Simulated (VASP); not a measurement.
# TaC (Fm-3m) in VASP: single point with PBEsol

Aim: the single point of TaC with PBEsol.

Program: VASP 6.6.1. These are calculated values, not measurements. Logs are shortened: lines on timing, memory, paths and dates and some standing lists are left out, and cuts for length are marked.

### Step 1. The cell of the first run

Symmetry: Fm-3m, No. 225, cubic system. Conventional cell: a = 4.446 Å, b = 4.446 Å, c = 4.446 Å, α = 90.00°, β = 90.00°, γ = 90.00°. Within 2.9 Å of Ta (site symmetry m-3m) lie 6 C at 2.22 Å. C (site symmetry m-3m) has 6 Ta at 2.22 Å within 2.9 Å.

### Step 2. Single point, PBEsol

The input, POSCAR:

```
TaC
1.0
    0.0000000000      2.2230000000      2.2230000000
    2.2230000000      0.0000000000      2.2230000000
    2.2230000000      2.2230000000      0.0000000000
Ta C
1 1
Direct
    0.0000000000      0.0000000000      0.0000000000
    0.5000000000      0.5000000000      0.5000000000
```

The input, INCAR.step1:

```
SYSTEM = TaC
  PREC = Accurate
  ENCUT = 520
  EDIFF = 1E-6
  ISMEAR = 1
  SIGMA = 0.1
  LREAL = .FALSE.
  LASPH = .TRUE.
  NELM = 120
  ALGO = Normal
  ISIF = 2
  LWAVE = .FALSE.
  LCHARG = .TRUE.
  LMAXMIX = 4
  GGA = PS
  NBANDS = 14
  GGA_COMPAT = .FALSE.
  NEDOS = 2001
  LORBIT = 11
```

The input, KPOINTS.step1:

```
Automatic mesh
0
G
  13 13 13
  0 0 0
```

The input, INCAR.step2:

```
SYSTEM = TaC
  PREC = Accurate
  ENCUT = 520
  EDIFF = 1E-6
  ISMEAR = -5
  SIGMA = 0.1
  LREAL = .FALSE.
  LASPH = .TRUE.
  NELM = 120
  ALGO = Normal
  ISIF = 2
  LWAVE = .FALSE.
  LCHARG = .FALSE.
  LMAXMIX = 4
  GGA = PS
  LORBIT = 11
  NEDOS = 1001
  ICHARG = 11
  GGA_COMPAT = .FALSE.
```

The input, KPOINTS.step2:

```
Automatic mesh
0
G
  20 20 20
  0 0 0
```

Potentials or basis: VASP PAW PBE potentials, release 64 (Ta_pv, C).

Launch:

```
$ cat potpaw_PBE.64/Ta_pv/POTCAR potpaw_PBE.64/C/POTCAR > POTCAR
$ cp INCAR.step1 INCAR
$ cp KPOINTS.step1 KPOINTS
$ mpirun -np 1 vasp_std > vasp.out
$ cp INCAR.step2 INCAR
$ cp KPOINTS.step2 KPOINTS
$ mpirun -np 1 vasp_std > vasp.out
```

OUTCAR:

```text
SYSTEM = TaC
   PREC = Accurate
   ENCUT = 520
   EDIFF = 1E-6
   ISMEAR = -5
   LREAL = .FALSE.
   LASPH = .TRUE.
   NELM = 120
   ISIF = 2
   GGA = PS
   LORBIT = 11
   ICHARG = 11

 ion  position               nearest neighbor table
   1  0.000  0.000  0.000-   2 2.22   2 2.22   2 2.22   2 2.22   2 2.22   2 2.22
   2  0.500  0.500  0.500-   1 2.22   1 2.22   1 2.22   1 2.22   1 2.22   1 2.22

  LATTYP: Found a face centered cubic cell.
 ALAT       =     4.4460000000

  Lattice vectors:

 A1 = (   0.0000000000,   2.2230000000,   2.2230000000)
 A2 = (   2.2230000000,   0.0000000000,   2.2230000000)
 A3 = (   2.2230000000,   2.2230000000,   0.0000000000)

Analysis of symmetry for initial positions (statically):
=====================================================================
 Subroutine PRICEL returns:
 Original cell was already a primitive cell.

 Routine SETGRP: Setting up the symmetry group for a
 face centered cubic supercell.

 Subroutine GETGRP returns: Found 48 space group operations
 (whereof 48 operations were pure point group operations)
 out of a pool of 48 trial point group operations.

The static configuration has the point symmetry O_h .

Analysis of symmetry for dynamics (positions and initial velocities):
=====================================================================
 Subroutine PRICEL returns:
 Original cell was already a primitive cell.

 Routine SETGRP: Setting up the symmetry group for a
 face centered cubic supercell.

 Subroutine GETGRP returns: Found 48 space group operations
 (whereof 48 operations were pure point group operations)
 out of a pool of 48 trial point group operations.

The dynamic configuration has the point symmetry O_h .

 Subroutine INISYM returns: Found 48 space group operations
 (whereof 48 operations are pure point group operations),
 and found     1 'primitive' translations

----------------------------------------------------------------------------------------

                                     Primitive cell

  volume of cell :      21.9709

  direct lattice vectors                    reciprocal lattice vectors
     0.000000000  2.223000000  2.223000000    -0.224921278  0.224921278  0.224921278
     2.223000000  0.000000000  2.223000000     0.224921278 -0.224921278  0.224921278
     2.223000000  2.223000000  0.000000000     0.224921278  0.224921278 -0.224921278

  length of vectors
     3.143796749  3.143796749  3.143796749     0.389575080  0.389575080  0.389575080

  position of ions in fractional coordinates (direct lattice)
     0.000000000  0.000000000  0.000000000
     0.500000000  0.500000000  0.500000000

  ion indices of the primitive-cell ions
   primitive index   ion index
                 1           1
                 2           2

----------------------------------------------------------------------------------------

 KPOINTS: Automatic mesh

Automatic generation of k-mesh.
 Grid dimensions read from file:
 generate k-points for:   20   20   20

 Generating k-lattice:

  Cartesian coordinates                     Fractional coordinates (reciprocal lattice)
    -0.011246064  0.011246064  0.011246064     0.050000000  0.000000000  0.000000000
     0.011246064 -0.011246064  0.011246064     0.000000000  0.050000000  0.000000000
     0.011246064  0.011246064 -0.011246064     0.000000000  0.000000000  0.050000000

  Length of vectors
     0.019478754  0.019478754  0.019478754

  Shift w.r.t. Gamma in fractional coordinates (k-lattice)
     0.000000000  0.000000000  0.000000000

 TETIRR: Found   1093 inequivalent tetrahedra from    48000

 Subroutine IBZKPT returns following result:
 ===========================================

 Found    256 irreducible k-points:

 Following reciprocal coordinates:
            Coordinates               Weight
  0.000000  0.000000  0.000000      1.000000
  0.050000  0.000000  0.000000      8.000000
  0.100000  0.000000  0.000000      8.000000
  0.150000  0.000000  0.000000      8.000000
  0.200000  0.000000  0.000000      8.000000
  0.250000  0.000000  0.000000      8.000000
[... 16 lines left out ...]
 -0.400000  0.050000  0.000000     24.000000
 -0.350000  0.050000  0.000000     24.000000
 [... further k-points ...]
   k-points           NKPTS =    256   k-points in BZ     NKDIM =    256   number of bands    NBANDS=     11
   number of dos      NEDOS =   1001   number of ions     NIONS =      2
   total plane-waves  NPLWV =  13824
   dimension x,y,z NGX =    24 NGY =   24 NGZ =   24
   dimension x,y,z NGXF=    48 NGYF=   48 NGZF=   48
   ions per type =               1   1
   NGX,Y,Z   is equivalent  to a cutoff of  12.69, 12.69, 12.69 a.u.
   NGXF,Y,Z  is equivalent  to a cutoff of  25.38, 25.38, 25.38 a.u.
 SYSTEM =  TaC
   PREC   = accura    normal or accurate (medium, high low for compatibility)
   ISTART =      0    job   : 0-new  1-cont  2-samecut
   ICHARG =     11    charge: 1-file 2-atom 10-const
   ISPIN  =      1    spin polarized calculation?
   LNONCOLLINEAR =      F non collinear calculations
   LSORBIT =      F    spin-orbit coupling
   LASPH  =      T    aspherical Exc in radial PAW
   ENCUT  =  520.0 eV  38.22 Ry    6.18 a.u.   5.85  5.85  5.85*2*pi/ulx,y,z
   NELM   =    120;   NELMIN=  2; NELMDL=  0     # of ELM steps
   EDIFF  = 0.1E-05   stopping-criterion for ELM
   LREAL  =      F    real-space projection
   EDIFFG = 0.1E-04   stopping-criterion for IOM
   NSW    =      0    number of steps for IOM
   IBRION =     -1    ionic relax: 0-MD 1-quasi-New 2-CG
   NFREE  =      0    steps in history (QN), initial steepest desc. (CG)
   ISIF   =      2    stress and relaxation
   ISYM   =      2    0-nonsym 1-usesym 2-fastsym
   POTIM  = 0.5000    time-step for ionic-motion
   TEBEG  =    0.0;   TEEND  =   0.0 temperature during run
   PSTRESS=    0.0 pullay stress
   NELECT =      15.0000    total number of electrons
   NUPDOWN=      -1.0000    fix difference up-down
   EMIN   =  10.00;   EMAX   =-10.00  energy-range for DOS
   EFERMI =   0.00;   METHOD = LEGACY
   ISMEAR =    -5;   SIGMA  =   0.10  broadening in eV -4-tet -1-fermi 0-gaus
   EFERMI_NEDOS =   21; number of points for ismear=-14 and -15
   IALGO  =     38    algorithm
   IMIX   =      4    mixing-type and parameters
     AMIX     =   0.40;   BMIX     =  1.00
     AMIX_MAG =   1.60;   BMIX_MAG =  1.00
  volume/ion in A,a.u.               =      10.99        74.13
  Fermi-wavevector in a.u.,A,eV,Ry     =   1.441526  2.724089 28.272865  2.077997
  Thomas-Fermi vector in A             =   2.560148
   LORBIT       =     11    0 simple, 1 ext, 2 COOP (PROOUT), +10 PAW based schemes
   GGA     = PS    functional components
   LHFCALC =     F    Hartree Fock is set to
   AEXX    =    0.0000 exact exchange contribution
   IVDW    =     0    specifies the selected vdW correction
   LEPSILON=     F    determine dielectric tensor
   LRPA    =     F    only Hartree local field effects (RPA)
 non-spin polarized calculation
 Fermi weights with tetrahedron method with Bloechl corrections
  energy-cutoff  :      520.00
  volume of cell :       21.97
 maximum number of plane-waves:       609

 number of electron      15.0000001 magnetization

 Free energy of the ion-electron system (eV)
  ---------------------------------------------------
  ext. energy  EPLUGINS =         0.00000000
  ---------------------------------------------------
  free energy    TOTEN  =       -23.52247652 eV

  energy without entropy =      -23.52247652  energy(sigma->0) =      -23.52247652

 E-fermi :   8.3183     XC(G=0): -13.3584

 val. band max:        8.2612232080   @ k =   0.0500   0.0500   0.0000
 cond. band min:       8.1947006090   @ k =   0.2000   0.0000   0.0000
 fundamental gap:     -0.0665225990
 Fermi energy:         8.3183419246

 k-point     1 :       0.0000    0.0000    0.0000
  band No.  band energies     occupation
      1     -26.6778      2.00000
      2     -26.6778      2.00000
      3     -26.6778      2.00000
      4      -6.5256      2.00000
      5       6.9313      2.00000
      6       6.9313      2.00000
      7       6.9313      2.00000
      8       7.8655      2.00000
      9       7.8655      2.00000
     10       7.8655      2.00000
     11       8.9467      0.00000

 k-point     2 :       0.0500    0.0000    0.0000
  band No.  band energies     occupation
      1     -26.6971      2.00000
      2     -26.6797      2.00000
      3     -26.6797      2.00000
      4      -6.4533      2.00000
      5       6.5223      2.00000
      6       6.8055      2.00000
      7       6.8055      2.00000
      8       7.5134      2.00000
      9       7.5134      2.00000
     10       8.1210      1.79603
     11       9.5671      0.00000

 k-point     3 :       0.1000    0.0000    0.0000
  band No.  band energies     occupation
      1     -26.7526      2.00000
      2     -26.6853      2.00000
      3     -26.6853      2.00000
      4      -6.2403      2.00000
      5       5.7498      2.00000
      6       6.2039      2.00000
      7       6.2039      2.00000
      8       7.4924      2.00000
      9       7.4924      2.00000
     10       8.4735      0.01313
     11      10.6126      0.00000
[... 267 lines left out ...]
 k-point    23 :      -0.4000    0.0500    0.0000
  band No.  band energies     occupation
      1     -27.3627      2.00000
      2     -26.7689      2.00000
      3     -26.7477      2.00000
      4      -2.7200      2.00000
      5       0.3095      2.00000
      6       2.9223      2.00000
      7       3.0417      2.00000
      8      10.4230      0.00000
      9      10.5742      0.00000
     10      11.3958      0.00000
     11      15.0000      0.00000

 k-point    24 :      -0.3500    0.0500    0.0000
  band No.  band energies     occupation
      1     -27.2951      2.00000
      2     -26.7639      2.00000
      3     -26.7371      2.00000
      4      -3.3684      2.00000
      5       1.0434      2.00000
      6       3.1259      2.00000
      7       3.3098      2.00000
      8       9.8379      0.00000
      9      10.0545      0.00000
     10      10.8917      0.00000
     11      15.7832      0.00000

 [... further k-points ...]
[... 5 lines left out ...]
  --------------------------------------------------------------------------------------
  -------------------------------------------------------------------------------------
  Total       -0.0653993     -0.0653993     -0.0653993      0.0000000     -0.0000000      0.0000000
  in kB       -4.7690879     -4.7690879     -4.7690879      0.0000000     -0.0000000      0.0000000
  external PRESSURE =      -4.7690879 kB  Pullay stress =       0.0000000 kB

 VOLUME and BASIS-vectors are now :
 -----------------------------------------------------------------------------
  energy-cutoff  :      520.00
  volume of cell :       21.97
      direct lattice vectors                 reciprocal lattice vectors
     0.000000000  2.223000000  2.223000000    -0.224921278  0.224921278  0.224921278
     2.223000000  0.000000000  2.223000000     0.224921278 -0.224921278  0.224921278
     2.223000000  2.223000000  0.000000000     0.224921278  0.224921278 -0.224921278

 POSITION                                       TOTAL-FORCE (eV/Angst)
 -----------------------------------------------------------------------------------
      0.00000      0.00000      0.00000         0.000000      0.000000     -0.000000
      2.22300      2.22300      2.22300        -0.000000     -0.000000      0.000000
 -----------------------------------------------------------------------------------
    total drift:                                0.000000     -0.000000     -0.000000

  FREE ENERGIE OF THE ION-ELECTRON SYSTEM (eV)
  ---------------------------------------------------
  free  energy   TOTEN  =       -23.5224765166 eV

  energy  without entropy=      -23.5224765166  energy(sigma->0) =      -23.52247652

 total charge

# of ion       s       p       d       tot
------------------------------------------
    1        0.303   6.279   2.411   8.993
    2        0.860   1.575   0.000   2.435
--------------------------------------------------
tot          1.163   7.854   2.411  11.428
```

Wall time 27 s (1 thread of Intel Xeon Platinum 8559C (Emerald Rapids), shared host); peak memory 0.19 GiB.

What came out:

```yaml
Valence_electrons_inside_the_program's_atomic_spheres: Ta 8.99; C 2.44
```

Levels at points of the mesh, in eV from the Fermi level:
| k point | band 4 | band 5 | band 6 | band 7 | band 8 | band 9 | band 10 | band 11 |
| --- | --- | --- | --- | --- | --- | --- | --- | --- |
| (0.00, 0.00, 0.00) | -14.84 | -1.39 | -1.39 | -1.39 | -0.45 | -0.45 | -0.45 | 0.63 |
| (0.50, 0.00, 0.00) | -10.30 | -8.81 | -5.53 | -5.53 | 2.73 | 2.73 | 3.72 | 5.39 |
| (0.50, 0.50, 0.00) | -12.71 | -4.64 | -4.62 | -1.75 | -1.75 | 2.61 | 4.12 | 4.12 |

Caveat: the PAW data sets were made with another functional, which shifts forces and pressure a little; spin-orbit coupling is left out, which moves the levels of the heavy elements; an odd number of electrons without spin polarisation forces a metal; a magnetic or distorted state may lie lower.
